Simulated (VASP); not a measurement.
# SbAu (F-43m) in VASP: a series of runs, part 2 of 2

VASP 6.6.1.

**3. Single point, PBE (29.60 Å³/atom)**

This run uses another cell than the first one, of 29.60 Å³/atom.

The input, INCAR:

```
PREC = Accurate
ENCUT = 500
EDIFF = 1E-6
ISMEAR = 0
SIGMA = 0.05
LREAL = F
LASPH = T
NELM = 120
ALGO = Normal
ISIF = 2
LWAVE = F
LCHARG = F
GGA = PE
NBANDS = 15
GGA_COMPAT = F
```

The input, KPOINTS:

```
Automatic mesh
0
Gamma
  6 6 6
```

The input, POSCAR:

```
SbAu
1.0
    0.0000000000      3.0934245977      3.0934245977
    3.0934245977      0.0000000000      3.0934245977
    3.0934245977      3.0934245977      0.0000000000
Au Sb
1 1
Direct
    0.0000000000      0.0000000000      0.0000000000
    0.2500000000      0.2500000000      0.2500000000
```

Potentials or basis: VASP PAW PBE potentials, release 64 (Au, Sb).

Run with:

```console
$ cat potpaw_PBE.64/Au/POTCAR potpaw_PBE.64/Sb/POTCAR > POTCAR
$ mpirun -np 1 vasp_std > vasp.out
```

OUTCAR:

```text
PREC = Accurate
   ENCUT = 500
   EDIFF = 1E-6
   ISMEAR = 0
   LREAL = F
   LASPH = T
   NELM = 120
   ISIF = 2
   GGA = PE

 ion  position               nearest neighbor table
   1  0.000  0.000  0.000-   2 2.68   2 2.68   2 2.68   2 2.68
   2  0.250  0.250  0.250-   1 2.68   1 2.68   1 2.68   1 2.68

  LATTYP: Found a face centered cubic cell.
 ALAT       =     6.1868491954

  Lattice vectors:

 A1 = (   0.0000000000,   3.0934245977,   3.0934245977)
 A2 = (   3.0934245977,   0.0000000000,   3.0934245977)
 A3 = (   3.0934245977,   3.0934245977,   0.0000000000)

Analysis of symmetry for initial positions (statically):
=====================================================================
 Subroutine PRICEL returns:
 Original cell was already a primitive cell.

 Routine SETGRP: Setting up the symmetry group for a
 face centered cubic supercell.

 Subroutine GETGRP returns: Found 24 space group operations
 (whereof 24 operations were pure point group operations)
 out of a pool of 48 trial point group operations.

The static configuration has the point symmetry T_d .

Analysis of symmetry for dynamics (positions and initial velocities):
[... 166 lines left out ...]
      8       7.8574      0.00000
      9       7.8574      0.00000
     10       7.8574      0.00000
     11      10.6104      0.00000
     12      10.6104      0.00000
     13      10.6104      0.00000
     14      12.6971      0.00000
[... 257 lines left out ...]
      2      -0.1926      2.00000
      3       0.4276      2.00000
      4       0.4433      2.00000
      5       0.8525      2.00000
      6       1.2440      2.00000
      7       1.7121      2.00000
      8       3.6241      2.00000
      9       4.1145      2.00000
     10      10.0763      0.00000
     11      10.3475      0.00000
     12      13.4088      0.00000
     13      13.4368      0.00000
     14      17.3627      0.00000
     15      17.6128      0.00000

------------------------ aborting loop because EDIFF is reached ----------------------------------------

  FORCE on cell =-STRESS in cart. coord.  units (eV):
  Direction    XX          YY          ZZ          XY          YZ          ZX
  --------------------------------------------------------------------------------------
  -------------------------------------------------------------------------------------
  Total        0.2006856      0.2006856      0.2006856     -0.0000000      0.0000000     -0.0000000
  in kB        5.4309806      5.4309806      5.4309806     -0.0000000      0.0000000     -0.0000000
  external PRESSURE =       5.4309806 kB  Pullay stress =       0.0000000 kB

 VOLUME and BASIS-vectors are now :
 -----------------------------------------------------------------------------
  energy-cutoff  :      500.00
  volume of cell :       59.20
      direct lattice vectors                 reciprocal lattice vectors
     0.000000000  3.093424598  3.093424598    -0.161633162  0.161633162  0.161633162
     3.093424598  0.000000000  3.093424598     0.161633162 -0.161633162  0.161633162
     3.093424598  3.093424598  0.000000000     0.161633162  0.161633162 -0.161633162

 POSITION                                       TOTAL-FORCE (eV/Angst)
 -----------------------------------------------------------------------------------
      0.00000      0.00000      0.00000        -0.000000     -0.000000     -0.000000
      1.54671      1.54671      1.54671         0.000000      0.000000      0.000000
 -----------------------------------------------------------------------------------
    total drift:                               -0.000000     -0.000000     -0.000000

  FREE ENERGIE OF THE ION-ELECTRON SYSTEM (eV)
  ---------------------------------------------------
  free  energy   TOTEN  =        -7.1207926899 eV

  energy  without entropy=       -7.1178639771  energy(sigma->0) =       -7.11932833
```

OSZICAR:

```text
N       E                     dE             d eps       ncg     rms          rms(c)
DAV:   1     0.731813795637E+02    0.73181E+02   -0.63107E+03   480   0.865E+02
DAV:   2    -0.548298363414E+01   -0.78664E+02   -0.71335E+02   600   0.174E+02
DAV:   3    -0.764777476598E+01   -0.21648E+01   -0.21154E+01   564   0.307E+01
DAV:   4    -0.766380389986E+01   -0.16029E-01   -0.16028E-01   578   0.296E+00
DAV:   5    -0.766407526792E+01   -0.27137E-03   -0.27136E-03   592   0.384E-01    0.647E+00
DAV:   6    -0.715737321317E+01    0.50670E+00   -0.22613E+00   543   0.139E+01    0.443E+00
DAV:   7    -0.713134084013E+01    0.26032E-01   -0.91504E-02   494   0.285E+00    0.249E+00
DAV:   8    -0.712125268176E+01    0.10088E-01   -0.17834E-02   557   0.775E-01    0.185E-01
DAV:   9    -0.712079573626E+01    0.45695E-03   -0.15288E-03   536   0.360E-01    0.146E-01
DAV:  10    -0.712078786106E+01    0.78752E-05   -0.21295E-04   571   0.813E-02    0.301E-02
DAV:  11    -0.712079315502E+01   -0.52940E-05   -0.33819E-05   536   0.445E-02    0.172E-02
DAV:  12    -0.712079268993E+01    0.46510E-06   -0.49510E-06   522   0.165E-02
   1 F= -.71207927E+01 E0= -.71193283E+01  d E =-.292871E-02
```

stdout:

```text
POSCAR found type information on POSCAR AuSb
 POSCAR found :  2 types and       2 ions
 scaLAPACK will be used
 LDA part: xc-table for (Slater+PW92), standard interpolation
 POSCAR, INCAR and KPOINTS ok, starting setup
 FFT: planning ... GRIDC
 FFT: planning ... GRID_SOFT
 FFT: planning ... GRID
 WAVECAR not read
 entering main loop
```

Run time: 13 s. Hardware: 1 thread of Intel Xeon 8481C, shared host; peak memory 0.18 GiB.

Results:

```
Free energy            : -7.1208 eV
Pressure               : 0.5 GPa
Band gap on the k mesh : zero (bands 8 and 9 overlap by 3.74 eV)
```

Levels at points of the mesh, in eV from the Fermi level:
```
           k point  band 5  band 6  band 7  band 8  band 9  band 10  band 11  band 12
(0.00, 0.00, 0.00)   -4.37   -4.37    2.17    2.63    2.63     2.63     5.38     5.38
(0.50, 0.00, 0.00)   -4.32   -4.32   -3.96    0.96    0.96     2.79     6.43     6.43
(0.50, 0.50, 0.00)   -4.25   -3.87   -3.75   -1.03   -1.03     3.56     3.74    10.72
```

Caveat: spin-orbit coupling is left out, which moves the levels of the heavy elements.

**4. Single point, PBE (26.43 Å³/atom)**

This run uses another cell than the first one, of 26.43 Å³/atom.

The input, INCAR:

```
SYSTEM = SbAu
PREC     = Accurate       ! precision mode
ENCUT    = 500            ! plane-wave cutoff, eV
EDIFF    = 1E-6           ! SCF threshold, eV
ISMEAR   = 0              ! smearing method
SIGMA    = 0.05           ! smearing width, eV
LREAL    = .FALSE.        ! projectors in reciprocal space
LASPH    = .TRUE.         ! aspherical terms in the spheres
NELM     = 120            ! most SCF steps
ALGO     = Normal         ! electronic algorithm
ISIF     = 2              ! what is computed and relaxed
LWAVE    = .FALSE.        ! write WAVECAR
LCHARG   = .FALSE.        ! write CHGCAR
GGA      = PE             ! functional
NBANDS   = 15             ! bands
GGA_COMPAT= .FALSE.
```

The input, KPOINTS:

```
regular mesh
0
G
  6 6 6
  0 0 0
```

The input, POSCAR:

```
SbAu
1.0
    0.0000000000      2.9787463760      2.9787463760
    2.9787463760      0.0000000000      2.9787463760
    2.9787463760      2.9787463760      0.0000000000
Au Sb
1 1
Direct
    0.0000000000      0.0000000000      0.0000000000
    0.2500000000      0.2500000000      0.2500000000
```

Run with:

```console
$ cat potpaw_PBE.64/Au/POTCAR potpaw_PBE.64/Sb/POTCAR > POTCAR
$ mpirun -np 1 vasp_std > vasp.out
```

It used 13 s of CPU time on 1 thread of Intel Xeon 8481C (shared host).

Results (log left out):

- Free energy: -6.9286 eV
- Pressure: 10.2 GPa
- Band gap on the k mesh: zero (bands 8 and 9 overlap by 4.44 eV)

Levels at points of the mesh, in eV from the Fermi level:
```tsv
k point	band 5	band 6	band 7	band 8	band 9	band 10	band 11	band 12
(0.00, 0.00, 0.00)	-4.83	-4.83	2.91	3.15	3.15	3.15	5.52	5.52
(0.50, 0.00, 0.00)	-4.77	-4.77	-4.33	1.11	1.11	3.25	6.72	6.72
(0.50, 0.50, 0.00)	-4.69	-4.23	-4.07	-1.24	-1.24	3.75	3.93	11.52
```

Caveat: the cell stands under pressure; spin-orbit coupling is left out, which moves the levels of the heavy elements.

**5. Single point, PBE (29.96 Å³/atom)**

The input, INCAR:

```
PREC = Accurate
ENCUT = 500
EDIFF = 1E-6
ISMEAR = 0
SIGMA = 0.05
LREAL = F
LASPH = T
NELM = 120
ALGO = Normal
ISIF = 2
LWAVE = F
LCHARG = T
GGA = PE
LELF = T
LVHAR = T
NBANDS = 15
GGA_COMPAT = F
```

The input, KPOINTS:

```
Automatic mesh
0
Gamma
  6 6 6
```

The input, POSCAR:

```
SbAu
1.0
    0.0000000000      3.1059998778      3.1059998778
    3.1059998778      0.0000000000      3.1059998778
    3.1059998778      3.1059998778      0.0000000000
Au Sb
1 1
Direct
    0.0000000000      0.0000000000      0.0000000000
    0.2500000000      0.2500000000      0.2500000000
```

Potentials or basis: VASP PAW PBE potentials, release 64 (Au, Sb).

Run with:

```console
$ cat potpaw_PBE.64/Au/POTCAR potpaw_PBE.64/Sb/POTCAR > POTCAR
$ mpirun -np 1 vasp_std > vasp.out
```

OUTCAR:

```text
PREC = Accurate
   ENCUT = 500
   EDIFF = 1E-6
   ISMEAR = 0
   LREAL = F
   LASPH = T
   NELM = 120
   ISIF = 2
   GGA = PE

 ion  position               nearest neighbor table
   1  0.000  0.000  0.000-   2 2.69   2 2.69   2 2.69   2 2.69
   2  0.250  0.250  0.250-   1 2.69   1 2.69   1 2.69   1 2.69

  LATTYP: Found a face centered cubic cell.
 ALAT       =     6.2119997556

  Lattice vectors:

 A1 = (   0.0000000000,   3.1059998778,   3.1059998778)
 A2 = (   3.1059998778,   0.0000000000,   3.1059998778)
 A3 = (   3.1059998778,   3.1059998778,   0.0000000000)

Analysis of symmetry for initial positions (statically):
=====================================================================
 Subroutine PRICEL returns:
 Original cell was already a primitive cell.

 Routine SETGRP: Setting up the symmetry group for a
 face centered cubic supercell.

 Subroutine GETGRP returns: Found 24 space group operations
 (whereof 24 operations were pure point group operations)
 out of a pool of 48 trial point group operations.

The static configuration has the point symmetry T_d .

Analysis of symmetry for dynamics (positions and initial velocities):
=====================================================================
 Subroutine PRICEL returns:
 Original cell was already a primitive cell.

 Routine SETGRP: Setting up the symmetry group for a
 face centered cubic supercell.

 Subroutine GETGRP returns: Found 24 space group operations
 (whereof 24 operations were pure point group operations)
 out of a pool of 48 trial point group operations.

The dynamic configuration has the point symmetry T_d .

 Subroutine INISYM returns: Found 24 space group operations
 (whereof 24 operations are pure point group operations),
 and found     1 'primitive' translations

----------------------------------------------------------------------------------------

                                     Primitive cell

  volume of cell :      59.9286

  direct lattice vectors                    reciprocal lattice vectors
     0.000000000  3.105999878  3.105999878    -0.160978757  0.160978757  0.160978757
     3.105999878  0.000000000  3.105999878     0.160978757 -0.160978757  0.160978757
[... 111 lines left out ...]
 maximum number of plane-waves:      1536
   NGX = 17   NGY = 17   NGZ = 17

 number of electron      15.9999999 magnetization

 Free energy of the ion-electron system (eV)
  ---------------------------------------------------
  ext. energy  EPLUGINS =         0.00000000
  ---------------------------------------------------
  free energy    TOTEN  =        -7.12182835 eV

  energy without entropy =       -7.11883874  energy(sigma->0) =       -7.12033354

 E-fermi :   5.0948     XC(G=0):  -9.3347

 val. band max:        4.7830887564   @ k =   0.3333   0.3333   0.0000
 cond. band min:       5.0998147785   @ k =  -0.3333   0.3333   0.0000
 fundamental gap:      0.3167260222
 Fermi energy:         5.0948381505

 k-point     1 :       0.0000    0.0000    0.0000
  band No.  band energies     occupation
      1      -5.6574      2.00000
      2      -0.1943      2.00000
      3      -0.1943      2.00000
      4      -0.1943      2.00000
      5       0.7842      2.00000
      6       0.7842      2.00000
      7       7.1941      0.00000
      8       7.6757      0.00000
      9       7.6757      0.00000
     10       7.6757      0.00000
     11      10.4659      0.00000
     12      10.4659      0.00000
     13      10.4659      0.00000
     14      12.5368      0.00000
[... 257 lines left out ...]
      2      -0.2560      2.00000
      3       0.3515      2.00000
      4       0.3674      2.00000
      5       0.7714      2.00000
      6       1.1538      2.00000
      7       1.6088      2.00000
      8       3.5258      2.00000
      9       4.0021      2.00000
     10       9.9040      0.00000
     11      10.1895      0.00000
     12      13.2261      0.00000
     13      13.2565      0.00000
     14      17.1247      0.00000
     15      17.4179      0.00000

------------------------ aborting loop because EDIFF is reached ----------------------------------------

  FORCE on cell =-STRESS in cart. coord.  units (eV):
  Direction    XX          YY          ZZ          XY          YZ          ZX
  --------------------------------------------------------------------------------------
  -------------------------------------------------------------------------------------
  Total       -0.0480995     -0.0480995     -0.0480995      0.0000000     -0.0000000     -0.0000000
  in kB       -1.2859298     -1.2859298     -1.2859298      0.0000000     -0.0000000     -0.0000000
  external PRESSURE =      -1.2859298 kB  Pullay stress =       0.0000000 kB

 VOLUME and BASIS-vectors are now :
 -----------------------------------------------------------------------------
  energy-cutoff  :      500.00
  volume of cell :       59.93
      direct lattice vectors                 reciprocal lattice vectors
     0.000000000  3.105999878  3.105999878    -0.160978757  0.160978757  0.160978757
     3.105999878  0.000000000  3.105999878     0.160978757 -0.160978757  0.160978757
     3.105999878  3.105999878  0.000000000     0.160978757  0.160978757 -0.160978757

 POSITION                                       TOTAL-FORCE (eV/Angst)
 -----------------------------------------------------------------------------------
      0.00000      0.00000      0.00000         0.000000     -0.000000      0.000000
      1.55300      1.55300      1.55300        -0.000000      0.000000      0.000000
 -----------------------------------------------------------------------------------
    total drift:                               -0.000000     -0.000000     -0.000000

  FREE ENERGIE OF THE ION-ELECTRON SYSTEM (eV)
  ---------------------------------------------------
  free  energy   TOTEN  =        -7.1218283457 eV

  energy  without entropy=       -7.1188387353  energy(sigma->0) =       -7.12033354
```

OSZICAR:

```text
N       E                     dE             d eps       ncg     rms          rms(c)
DAV:   1     0.720737174289E+02    0.72074E+02   -0.63105E+03   480   0.870E+02
DAV:   2    -0.563797787485E+01   -0.77712E+02   -0.70683E+02   578   0.171E+02
DAV:   3    -0.764151248739E+01   -0.20035E+01   -0.19965E+01   599   0.300E+01
DAV:   4    -0.765561729899E+01   -0.14105E-01   -0.14104E-01   599   0.283E+00
DAV:   5    -0.765587662990E+01   -0.25933E-03   -0.25933E-03   613   0.369E-01    0.634E+00
DAV:   6    -0.715900920528E+01    0.49687E+00   -0.22506E+00   522   0.138E+01    0.439E+00
DAV:   7    -0.713217681008E+01    0.26832E-01   -0.92095E-02   501   0.289E+00    0.246E+00
DAV:   8    -0.712231856221E+01    0.98582E-02   -0.18439E-02   522   0.785E-01    0.186E-01
DAV:   9    -0.712183428418E+01    0.48428E-03   -0.16045E-03   571   0.368E-01    0.150E-01
DAV:  10    -0.712182389673E+01    0.10387E-04   -0.21756E-04   529   0.826E-02    0.314E-02
DAV:  11    -0.712182912415E+01   -0.52274E-05   -0.41070E-05   564   0.502E-02    0.173E-02
DAV:  12    -0.712182834573E+01    0.77842E-06   -0.59154E-06   515   0.186E-02
   1 F= -.71218283E+01 E0= -.71203335E+01  d E =-.298961E-02
```

stdout:

```text
POSCAR found type information on POSCAR AuSb
 POSCAR found :  2 types and       2 ions
 scaLAPACK will be used
 LDA part: xc-table for (Slater+PW92), standard interpolation
 POSCAR, INCAR and KPOINTS ok, starting setup
 FFT: planning ... GRIDC
 FFT: planning ... GRID_SOFT
 FFT: planning ... GRID
 WAVECAR not read
 entering main loop
```

Run time: 11 s. Hardware: 1 thread of Intel Xeon 8481C, shared host; peak memory 0.18 GiB.

Results:

| Property | Result |
| --- | --- |
| Free energy | -7.1218 eV |
| Pressure | -0.1 GPa |
| Band gap on the k mesh | zero (bands 8 and 9 overlap by 3.67 eV) |

Caveat: spin-orbit coupling is left out, which moves the levels of the heavy elements.

**6. Single point, r2SCAN (28.98 Å³/atom)**

This run uses another cell than the first one, of 28.98 Å³/atom.

The input, POSCAR:

```
SbAu
1.0
    0.0000000000      3.0714390051      3.0714390051
    3.0714390051      0.0000000000      3.0714390051
    3.0714390051      3.0714390051      0.0000000000
Au Sb
1 1
Direct
    0.0000000000      0.0000000000      0.0000000000
    0.2500000000      0.2500000000      0.2500000000
```

The input, INCAR.step1:

```
SYSTEM = SbAu
ALGO = Normal
EDIFF = 1E-5
ENCUT = 550
GGA = PE
GGA_COMPAT = .False.
ISMEAR = 0
LASPH = .True.
LCHARG = .False.
LREAL = .False.
LWAVE = .True.
NBANDS = 15
NELM = 120
PREC = Accurate
SIGMA = 0.05
```

The input, INCAR.step2:

```
SYSTEM = SbAu
ALGO = Normal
EDIFF = 1E-6
ENCUT = 550
GGA_COMPAT = .False.
ISIF = 2
ISMEAR = 0
ISTART = 1
LASPH = .True.
LCHARG = .False.
LMIXTAU = .True.
LREAL = .False.
LWAVE = .False.
METAGGA = R2SCAN
NBANDS = 15
NELM = 120
PREC = Accurate
SIGMA = 0.05
```

The input, KPOINTS:

```
k-points
0
Gamma
  10 10 10
  0 0 0
```

Potentials or basis: VASP PAW PBE potentials, release 64 (Au, Sb).

Run with:

```console
$ cat potpaw_PBE.64/Au/POTCAR potpaw_PBE.64/Sb/POTCAR > POTCAR
$ cp INCAR.step1 INCAR
$ mpirun -np 1 vasp_std > vasp.out
$ cp INCAR.step2 INCAR
$ mpirun -np 1 vasp_std > vasp.out
```

It took 1.8 min on 1 thread of Intel Xeon 8481C, shared host; peak memory 0.24 GiB.

It converged, with:

- Free energy: -76.0191 eV
- Pressure: -0.2 GPa
- Band gap on the k mesh: zero (bands 8 and 9 overlap by 4.06 eV)

Levels at points of the mesh, in eV from the Fermi level:
| k point | band 5 | band 6 | band 7 | band 8 | band 9 | band 10 | band 11 | band 12 |
| --- | --- | --- | --- | --- | --- | --- | --- | --- |
| (0.00, 0.00, 0.00) | -4.53 | -4.53 | 2.85 | 2.99 | 2.99 | 2.99 | 5.81 | 5.81 |
| (0.50, 0.00, 0.00) | -4.47 | -4.47 | -4.04 | 1.17 | 1.17 | 3.33 | 6.94 | 6.94 |
| (0.50, 0.50, 0.00) | -4.40 | -3.94 | -3.85 | -0.98 | -0.98 | 3.98 | 4.21 | 11.74 |

Caveat: the PAW data sets were made with another functional, which shifts forces and pressure a little; spin-orbit coupling is left out, which moves the levels of the heavy elements.

**7. The runs side by side**

```tsv
level	cell	k mesh	cutoff (eV)	gap on the mesh (eV)	pressure (GPa)
r2SCAN	a = 4.393 Å, angles 60.0°, 2 atoms	10 × 10 × 10	550	none	-2.3
PBE	a = 4.375 Å, angles 60.0°, 2 atoms	6 × 6 × 6	500	none	0.5
PBE	a = 4.213 Å, angles 60.0°, 2 atoms	6 × 6 × 6	500	none	10.2
PBE	a = 4.393 Å, angles 60.0°, 2 atoms	6 × 6 × 6	500	none	-0.1
r2SCAN	a = 4.344 Å, angles 60.0°, 2 atoms	10 × 10 × 10	550	none	-0.2
```

Alike in all rows: task single point; potentials or basis VASP PAW PBE potentials, release 64 (Au, Sb); no spin polarisation; smearing gaussian 0.05 eV.

Caveats: spin-orbit coupling is left out, which moves the levels of the heavy elements; the PAW data sets were made with another functional, which shifts forces and pressure a little (at least some runs); the cell stands under pressure (at least some runs).

Absolute energies hang on the potentials; compare differences alone.

The gap in the log of VASP goes by the Fermi energy; the results here count the filled bands.